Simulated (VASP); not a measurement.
# SiC (F-43m) in VASP: dielectric tensor with PBE

Aim: the dielectric tensor of SiC with PBE.

Program: VASP 6.6.1. These are calculated values, not measurements. Logs are shortened: lines on timing, memory, paths and dates and some standing lists are left out, and cuts for length are marked.

## 1. The cell of the first run

The structure is cubic, space group F-43m (No. 216). The conventional cell has a = 4.358 Å, b = 4.358 Å, c = 4.358 Å, α = 90.00°, β = 90.00°, γ = 90.00°. Si (site symmetry -43m) has 4 C at 1.89 Å within 2.5 Å. C (site symmetry -43m) has 4 Si at 1.89 Å within 2.5 Å.

## 2. Dielectric tensor, PBE

The input, INCAR:

```
SYSTEM = SiC
PREC = Accurate
ENCUT = 520
EDIFF = 1E-8
ISMEAR = 0
SIGMA = 0.01
LREAL = .False.
LASPH = .True.
NELM = 120
ALGO = Normal
ISIF = 2
LWAVE = .False.
LCHARG = .False.
GGA = PE
LEPSILON = .True.
GGA_COMPAT = .False.
```

The input, KPOINTS:

```
regular mesh
0
Gamma
  8 8 8
  0 0 0
```

The input, POSCAR:

```
SiC
1.0
    0.0000000000      2.1790000000      2.1790000000
    2.1790000000      0.0000000000      2.1790000000
    2.1790000000      2.1790000000      0.0000000000
Si C
1 1
Direct
    0.0000000000      0.0000000000      0.0000000000
    0.2500000000      0.2500000000      0.2500000000
```

Potentials or basis: VASP PAW PBE potentials, release 64 (Si, C).

Launch:

```sh
cat potpaw_PBE.64/Si/POTCAR potpaw_PBE.64/C/POTCAR > POTCAR
mpirun -np 1 vasp_std > vasp.out
```

OUTCAR:

```text
SYSTEM = SiC
   PREC = Accurate
   ENCUT = 520
   EDIFF = 1E-8
   ISMEAR = 0
   LREAL = .False.
   LASPH = .True.
   NELM = 120
   ISIF = 2
   GGA = PE
   LEPSILON = .True.

 ion  position               nearest neighbor table
   1  0.000  0.000  0.000-   2 1.89   2 1.89   2 1.89   2 1.89
   2  0.250  0.250  0.250-   1 1.89   1 1.89   1 1.89   1 1.89

  LATTYP: Found a face centered cubic cell.
 ALAT       =     4.3580000000

  Lattice vectors:

 A1 = (   0.0000000000,   2.1790000000,   2.1790000000)
 A2 = (   2.1790000000,   0.0000000000,   2.1790000000)
 A3 = (   2.1790000000,   2.1790000000,   0.0000000000)

Analysis of symmetry for initial positions (statically):
=====================================================================
 Subroutine PRICEL returns:
 Original cell was already a primitive cell.

 Routine SETGRP: Setting up the symmetry group for a
 face centered cubic supercell.

 Subroutine GETGRP returns: Found 24 space group operations
 (whereof 24 operations were pure point group operations)
 out of a pool of 48 trial point group operations.

The static configuration has the point symmetry T_d .

Analysis of symmetry for dynamics (positions and initial velocities):
=====================================================================
 Subroutine PRICEL returns:
 Original cell was already a primitive cell.

 Routine SETGRP: Setting up the symmetry group for a
 face centered cubic supercell.

 Subroutine GETGRP returns: Found 24 space group operations
 (whereof 24 operations were pure point group operations)
 out of a pool of 48 trial point group operations.

The dynamic configuration has the point symmetry T_d .

 Subroutine INISYM returns: Found 24 space group operations
 (whereof 24 operations are pure point group operations),
 and found     1 'primitive' translations

----------------------------------------------------------------------------------------

                                     Primitive cell

  volume of cell :      20.6920

  direct lattice vectors                    reciprocal lattice vectors
     0.000000000  2.179000000  2.179000000    -0.229463056  0.229463056  0.229463056
     2.179000000  0.000000000  2.179000000     0.229463056 -0.229463056  0.229463056
     2.179000000  2.179000000  0.000000000     0.229463056  0.229463056 -0.229463056

  length of vectors
     3.081571352  3.081571352  3.081571352     0.397441672  0.397441672  0.397441672

  position of ions in fractional coordinates (direct lattice)
     0.000000000  0.000000000  0.000000000
     0.250000000  0.250000000  0.250000000

  ion indices of the primitive-cell ions
   primitive index   ion index
                 1           1
                 2           2

----------------------------------------------------------------------------------------

 KPOINTS: regular mesh

Automatic generation of k-mesh.
 Grid dimensions read from file:
 generate k-points for:    8    8    8

 Generating k-lattice:

  Cartesian coordinates                     Fractional coordinates (reciprocal lattice)
    -0.028682882  0.028682882  0.028682882     0.125000000  0.000000000  0.000000000
     0.028682882 -0.028682882  0.028682882     0.000000000  0.125000000  0.000000000
     0.028682882  0.028682882 -0.028682882     0.000000000  0.000000000  0.125000000

  Length of vectors
     0.049680209  0.049680209  0.049680209

  Shift w.r.t. Gamma in fractional coordinates (k-lattice)
     0.000000000  0.000000000  0.000000000

 Subroutine IBZKPT returns following result:
 ===========================================

 Found     29 irreducible k-points:

 Following reciprocal coordinates:
            Coordinates               Weight
  0.000000  0.000000  0.000000      1.000000
  0.125000  0.000000  0.000000      8.000000
  0.250000  0.000000  0.000000      8.000000
  0.375000  0.000000  0.000000      8.000000
  0.500000  0.000000  0.000000      4.000000
  0.125000  0.125000  0.000000      6.000000
[... 16 lines left out ...]
  0.500000  0.250000  0.125000     48.000000
 -0.375000  0.250000  0.125000     24.000000
 [... further k-points ...]
   k-points           NKPTS =     29   k-points in BZ     NKDIM =     29   number of bands    NBANDS=      8
   number of dos      NEDOS =    301   number of ions     NIONS =      2
   total plane-waves  NPLWV =  13824
   dimension x,y,z NGX =    24 NGY =   24 NGZ =   24
   dimension x,y,z NGXF=    48 NGYF=   48 NGZF=   48
   ions per type =               1   1
   NGX,Y,Z   is equivalent  to a cutoff of  12.95, 12.95, 12.95 a.u.
   NGXF,Y,Z  is equivalent  to a cutoff of  25.90, 25.90, 25.90 a.u.
 SYSTEM =  SiC
   PREC   = accura    normal or accurate (medium, high low for compatibility)
   ISTART =      0    job   : 0-new  1-cont  2-samecut
   ICHARG =      2    charge: 1-file 2-atom 10-const
   ISPIN  =      1    spin polarized calculation?
   LNONCOLLINEAR =      F non collinear calculations
   LSORBIT =      F    spin-orbit coupling
   LASPH  =      T    aspherical Exc in radial PAW
   ENCUT  =  520.0 eV  38.22 Ry    6.18 a.u.   5.73  5.73  5.73*2*pi/ulx,y,z
   NELM   =    120;   NELMIN=  2; NELMDL= -5     # of ELM steps
   EDIFF  = 0.1E-07   stopping-criterion for ELM
   LREAL  =      F    real-space projection
   EDIFFG = 0.1E-06   stopping-criterion for IOM
   NSW    =      0    number of steps for IOM
   IBRION =     -1    ionic relax: 0-MD 1-quasi-New 2-CG
   NFREE  =      0    steps in history (QN), initial steepest desc. (CG)
   ISIF   =      2    stress and relaxation
   ISYM   =      2    0-nonsym 1-usesym 2-fastsym
   POTIM  = 0.5000    time-step for ionic-motion
   TEBEG  =    0.0;   TEEND  =   0.0 temperature during run
   PSTRESS=    0.0 pullay stress
   NELECT =       8.0000    total number of electrons
   NUPDOWN=      -1.0000    fix difference up-down
   EMIN   =  10.00;   EMAX   =-10.00  energy-range for DOS
   EFERMI =   0.00;   METHOD = LEGACY
   ISMEAR =     0;   SIGMA  =   0.01  broadening in eV -4-tet -1-fermi 0-gaus
   EFERMI_NEDOS =   21; number of points for ismear=-14 and -15
   IALGO  =     38    algorithm
   IMIX   =      4    mixing-type and parameters
     AMIX     =   0.40;   BMIX     =  1.00
     AMIX_MAG =   1.60;   BMIX_MAG =  1.00
  volume/ion in A,a.u.               =      10.35        69.82
  Fermi-wavevector in a.u.,A,eV,Ry     =   1.192626  2.253736 19.352338  1.422357
  Thomas-Fermi vector in A             =   2.328660
   LORBIT       =      0    0 simple, 1 ext, 2 COOP (PROOUT), +10 PAW based schemes
   GGA     = PE    functional components
   LHFCALC =     F    Hartree Fock is set to
   AEXX    =    0.0000 exact exchange contribution
   IVDW    =     0    specifies the selected vdW correction
   LEPSILON=     T    determine dielectric tensor
   LRPA    =     F    only Hartree local field effects (RPA)
 non-spin polarized calculation
 Gauss-broadening in eV      SIGMA  =   0.01
  energy-cutoff  :      520.00
  volume of cell :       20.69
 maximum number of plane-waves:       568
   NGX = 11   NGY = 11   NGZ = 11

--------------------------------------- Ionic step        1  -------------------------------------------

 number of electron       8.0000001 magnetization

 E-fermi :   8.2060     XC(G=0): -11.3559

 val. band max:        8.1079621830   @ k =   0.0000   0.0000   0.0000
 cond. band min:       9.4641230373   @ k =   0.5000   0.5000   0.0000
 fundamental gap:      1.3561608543
 Fermi energy:         8.2060287042

 k-point     1 :       0.0000    0.0000    0.0000
  band No.  band energies     occupation
      1      -7.2958      2.00000
      2       8.1080      2.00000
      3       8.1080      2.00000
      4       8.1080      2.00000
      5      14.3418      0.00000
      6      15.4145      0.00000
      7      15.4145      0.00000
      8      15.4145      0.00000
[... 243 lines left out ...]
 k-point    24 :      -0.3750    0.2500    0.1250
  band No.  band energies     occupation
      1      -3.0808      2.00000
      2       0.2814      2.00000
      3       4.4003      2.00000
      4       5.8502      2.00000
      5      13.3557      0.00000
      6      15.3834      0.00000
      7      18.2568      0.00000
      8      19.1086      0.00000

 [... further k-points ...]

  FORCE on cell =-STRESS in cart. coord.  units (eV):
  Direction    XX          YY          ZZ          XY          YZ          ZX
  --------------------------------------------------------------------------------------
  -------------------------------------------------------------------------------------
  Total        0.4153865      0.4153865      0.4153865     -0.0000000      0.0000000      0.0000000
  in kB       32.1633533     32.1633533     32.1633533     -0.0000000      0.0000000      0.0000000
  external PRESSURE =      32.1633533 kB  Pullay stress =       0.0000000 kB

 VOLUME and BASIS-vectors are now :
 -----------------------------------------------------------------------------
  energy-cutoff  :      520.00
  volume of cell :       20.69
      direct lattice vectors                 reciprocal lattice vectors
     0.000000000  2.179000000  2.179000000    -0.229463056  0.229463056  0.229463056
     2.179000000  0.000000000  2.179000000     0.229463056 -0.229463056  0.229463056
     2.179000000  2.179000000  0.000000000     0.229463056  0.229463056 -0.229463056

 POSITION                                       TOTAL-FORCE (eV/Angst)
 -----------------------------------------------------------------------------------
      0.00000      0.00000      0.00000         0.000000      0.000000      0.000000
      1.08950      1.08950      1.08950        -0.000000     -0.000000     -0.000000
 -----------------------------------------------------------------------------------
    total drift:                                0.000000      0.000000      0.000000

  FREE ENERGIE OF THE ION-ELECTRON SYSTEM (eV)
  ---------------------------------------------------
  free  energy   TOTEN  =       -15.0566645918 eV

  energy  without entropy=      -15.0566645918  energy(sigma->0) =      -15.05666459

 HEAD OF MICROSCOPIC STATIC DIELECTRIC TENSOR (INDEPENDENT PARTICLE, excluding Hartree and local field effects)
 ------------------------------------------------------
           7.345521    -0.000000    -0.000000
          -0.000000     7.345521    -0.000000
           0.000000    -0.000000     7.345521
 ------------------------------------------------------

 Free energy of the ion-electron system (eV)
  ---------------------------------------------------
  ---------------------------------------------------
  free energy    TOTEN  =        -0.37631580 eV

  energy without entropy =       -0.37631580

------------------------ aborting loop because EDIFF is reached ----------------------------------------

--------------------------------------- Ionic step        2  -------------------------------------------

------------------------ aborting loop because EDIFF is reached ----------------------------------------

--------------------------------------- Ionic step        3  -------------------------------------------

 Free energy of the ion-electron system (eV)
  ---------------------------------------------------
  ---------------------------------------------------
  free energy    TOTEN  =        -0.37631591 eV

  energy without entropy =       -0.37631591

------------------------ aborting loop because EDIFF is reached ----------------------------------------

 PIEZOELECTRIC TENSOR FIELD DIRECTION 3  (e Angst)
 -----------------------------------------------------------------------------
    -0.00050 -1.28186  0.00000           ( -0.00000 -0.05478  0.00000)
    -1.28186 -0.00050  0.00000           ( -0.05478 -0.00000  0.00000)
     0.00000  0.00000  0.00053           (  0.00000  0.00000 -0.00000)

 PIEZOELECTRIC TENSOR FIELD DIRECTION 3  (C/m^2)
 -----------------------------------------------------------------------------
    -0.00038 -0.99254  0.00000
    -0.99254 -0.00038  0.00000
     0.00000  0.00000  0.00041

 MACROSCOPIC STATIC DIELECTRIC TENSOR (including local field effects in DFT)
 ------------------------------------------------------
           7.110590    -0.000000     0.000000
          -0.000000     7.110590    -0.000000
           0.000000    -0.000000     7.110590
 ------------------------------------------------------

 PIEZOELECTRIC TENSOR (including local field effects)  for field in x, y, z        (e  Angst)
          XX          YY          ZZ          XY          YZ          ZX
  --------------------------------------------------------------------------------
  x     0.00000    -0.00000     0.00000     0.00000    -1.27840     0.00000
  y    -0.00000    -0.00000    -0.00000     0.00000     0.00000    -1.27840
  z     0.00000     0.00000     0.00000    -1.27840     0.00000     0.00000

 PIEZOELECTRIC TENSOR (including local field effects)  for field in x, y, z        (C/m^2)
          XX          YY          ZZ          XY          YZ          ZX
  --------------------------------------------------------------------------------
  x     0.00000    -0.00000     0.00000     0.00000    -0.98986     0.00000
  y    -0.00000    -0.00000    -0.00000     0.00000     0.00000    -0.98986
  z     0.00000     0.00000     0.00000    -0.98986     0.00000     0.00000

 BORN EFFECTIVE CHARGES (including local field effects) (in |e|, cummulative output)
 ---------------------------------------------------------------------------------
 ion    1
    1     2.70153     0.00000     0.00000
    2     0.00000     2.70153     0.00000
    3     0.00000     0.00000     2.70153
 ion    2
    1    -2.70153     0.00000     0.00000
    2     0.00000    -2.70153     0.00000
    3     0.00000     0.00000    -2.70153
```

Run time: 33 s. Hardware: 1 thread of Intel Xeon 8481C, shared host; peak memory 0.16 GiB.

Results:

* Band gap on the k mesh: 1.36 eV (least direct gap 4.54 eV)
* Electronic dielectric tensor (diagonal): 7.11
* Born charges (mean of the diagonal): Si +2.70; C -2.70 e

Electronic dielectric tensor:
```
7.11 0.00 0.00
0.00 7.11 0.00
0.00 0.00 7.11
```

Born effective charge tensors (e):
atom 1, Si
```
2.70 0.00 0.00
0.00 2.70 0.00
0.00 0.00 2.70
```
atom 2, C
```
-2.70  0.00  0.00
 0.00 -2.70  0.00
 0.00  0.00 -2.70
```

A k mesh can miss the band edges. As with any semilocal functional, this PBE gap is likely too small.
